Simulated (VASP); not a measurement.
Crystal: BAs.

```
B As
1.0
     3.25501    0.00000    0.00000
    -1.62751    2.81892    0.00000
     0.00000    0.00000    5.42102
B As
2 2
Direct
  0.00000 0.00000 0.00000
  0.00000 0.00000 0.50000
  0.33333 0.66667 0.25000
  0.66667 0.33333 0.75000
```

Base run:

```yaml
Program: VASP 6.6.1
Functional: r2SCAN
Potentials_or_basis: VASP PAW PBE potentials, release 64 (B, As)
Cutoff: 550 eV
k_mesh: 9 × 9 × 4
Occupations: fermi-dirac, width 0.02 eV
Spin: no spin polarisation
```

Its results: band gap on the k mesh zero (bands 8 and 9 overlap by 6.28 eV); pressure 0.3 GPa.

The run is repeated on the same cell with these changes: functional from r2SCAN to PBE; cutoff from 550 eV to 500 eV. What comes out?

Band gap on the k mesh zero (bands 8 and 9 overlap by 6.04 eV); pressure 1.5 GPa.

Caveats: the PAW data sets were made with another functional, which shifts forces and pressure a little (at least some runs).

Wall time of the runs with 4 atoms in the input: PBE single point, 11 s; r2SCAN single point, 72 s. They ran on one MPI rank of Intel Xeon Platinum 8488C (Sapphire Rapids). Each time covers all that its run computed. The hosts were shared, so the times are rough.
